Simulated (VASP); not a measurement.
Set up this calculation in VASP 6.6.1, as the native input.

* Task: single point
* Functional: PBEsol
* Potentials or basis: VASP PAW PBE potentials, release 64 (Na_pv)
* Cutoff: 500 eV
* k mesh: 22 × 22 × 22
* Occupations: gaussian, width 0.1 eV
* Spin: no spin polarisation
* Dipole correction: no
* Further INCAR settings: ALGO = Normal; EDIFF = 1e-06; NBANDS = 10

The structure of Na lies in POSCAR:

```
Na
1.0
    0.0000000000      1.4685569131      1.4685569131
    1.4685569131      0.0000000000      1.4685569131
    1.4685569131      1.4685569131      0.0000000000
Na
1
Direct
    0.0000000000      0.0000000000      0.0000000000
```

This isn't the form of Na at room conditions, which is bcc.

The input as run:

INCAR

```
SYSTEM = Na
PREC = Accurate
ENCUT = 500
EDIFF = 1E-6
ISMEAR = 0
SIGMA = 0.1
LREAL = .False.
LASPH = .True.
NELM = 120
ALGO = Normal
ISIF = 2
LWAVE = .False.
LCHARG = .True.
GGA = PS
LELF = .True.
LVHAR = .True.
NBANDS = 10
GGA_COMPAT = .False.
```

KPOINTS

```
regular mesh
0
Gamma
  22 22 22
  0 0 0
```

Potentials or basis: VASP PAW PBE potentials, release 64 (Na_pv).

Run with:

```bash
$ cat potpaw_PBE.64/Na_pv/POTCAR > POTCAR
$ mpirun -np 1 vasp_std > vasp.out
```

Results of the run:

The pressure is 403.9 GPa and the band gap on the k mesh is zero (an odd number of electrons rules out a gap without spin polarisation).

Caveat: atoms lie so close that the PAW spheres overlap strongly, which falsifies energies and pressures; the cell stands under pressure; the PAW data sets were made with another functional, which shifts forces and pressure a little.

It took 10 s on 1 thread of Intel Xeon 8481C, with other jobs on the host, peak memory 0.12 GiB.
